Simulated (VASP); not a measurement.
## CoO: single point with PBE

CoO:

```
CELL_PARAMETERS angstrom
0.00000 2.34364 2.34364
2.34364 0.00000 2.34364
2.34364 2.34364 0.00000
ATOMIC_POSITIONS crystal
Co 0.00000 0.00000 0.00000
O 0.25000 0.25000 0.25000
```

- Program: VASP 6.6.1
- Task: single point
- Functional: PBE
- Potentials or basis: VASP PAW PBE potentials, release 64 (Co_sv, O)
- Cutoff: 700 eV
- k mesh: 10 × 10 × 10
- Occupations: fermi-dirac, width 0.05 eV
- Spin: no spin polarisation

| Item | Value |
| --- | --- |
| Pressure | -25.1 GPa |
| Band gap on the k mesh | zero (an odd number of electrons rules out a gap without spin polarisation) |

Levels at points of the mesh, in eV from the Fermi level:
```tsv
k point	band 9	band 10	band 11	band 12	band 13	band 14
(0.00, 0.00, 0.00)	-1.05	-1.05	0.06	1.04	1.04	1.04
(0.50, 0.00, 0.00)	-0.94	-0.92	-0.92	0.35	0.35	5.30
(0.50, 0.50, 0.00)	-1.56	-0.76	-0.65	-0.35	-0.35	5.25
```

Run time: 18 s on 1 thread of Intel(R) Xeon(R) 6975P-C (Granite Rapids), with other jobs on the host, peak memory 0.18 GiB.

Caveat: the cell stands under tension; an odd number of electrons without spin polarisation forces a metal; a magnetic or distorted state may lie lower; the run has no spin polarisation; semilocal functionals often make such compounds metallic where correlation or magnetic order opens a gap, which also shifts bond lengths. Spin polarisation is off, so any magnetic state and its effect on volume and gap are missing.
